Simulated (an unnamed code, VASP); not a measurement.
# Ti2NbC3 in VASP and in the unnamed code

```
Ti Nb C
1.0
     2.79017    1.61091    2.97235
    -2.79017    1.61091    2.97235
     0.00000   -3.22181    2.97235
Ti Nb C
2 1 3
Direct
  0.19505 0.19505 0.19505
  0.80495 0.80495 0.80495
  0.50000 0.50000 0.50000
  0.00000 0.50000 0.50000
  0.50000 0.00000 0.50000
  0.50000 0.50000 0.00000
```

Change from the starting cell: species swapped into the Zr2AlFe3 type (R-3m, No. 166).

Alike in both runs: functional PBE; k mesh 12 × 12 × 12; occupations gaussian, width 0.1 eV; no spin polarisation.

The unnamed code relaxed the structure, and its values are those at the end. VASP's run is a single point on that final structure, the one shown.

|  | VASP | unnamed code |
| --- | --- | --- |
| version | VASP 6.6.1 | unnamed code |
| potentials or method | VASP PAW PBE potentials, release 64 (Ti_sv, Nb_sv, C) | scalar-relativistic, plane waves, PAW |
| plane-wave cutoff (eV) | 520 | 420 |
| valence electrons in the cell | 49 | 49 |

The unnamed code gave:

```
gap on the k mesh at the Fermi level (eV) : none
pressure (GPa)                            : 0.0
rms of the force components (eV/Å)        : 0.001
```

Task: Which values does VASP return?

Result: gap on the k mesh at the Fermi level (eV): none; pressure (GPa): 0.0; rms of the force components (eV/Å): 0.007.

A gap of «none» marks a metal or a gap that the smearing closes. With one functional, cell and mesh, what is left measures potentials, basis and numerics.

Time and hardware:

|  | VASP | unnamed code |
| --- | --- | --- |
| wall time | not given | 58 s |
| run on | 1 core | 1 thread |
| processor | AMD EPYC 7R13 | Arm Neoverse V1 |
| launch command | `mpirun -np 1 vasp_std > vasp.out` | `dft run input.yaml --threads 1 --pin off --max-ram 2560MiB --backend cpu --events-out ev --progress --plain --runs-dir out` |

Each time is that of a single run on a host shared with other jobs, which can slow it. The unnamed code's time covers its whole relaxation, of 2 steps. The unnamed code was a development build. These times show the scale of the cost.
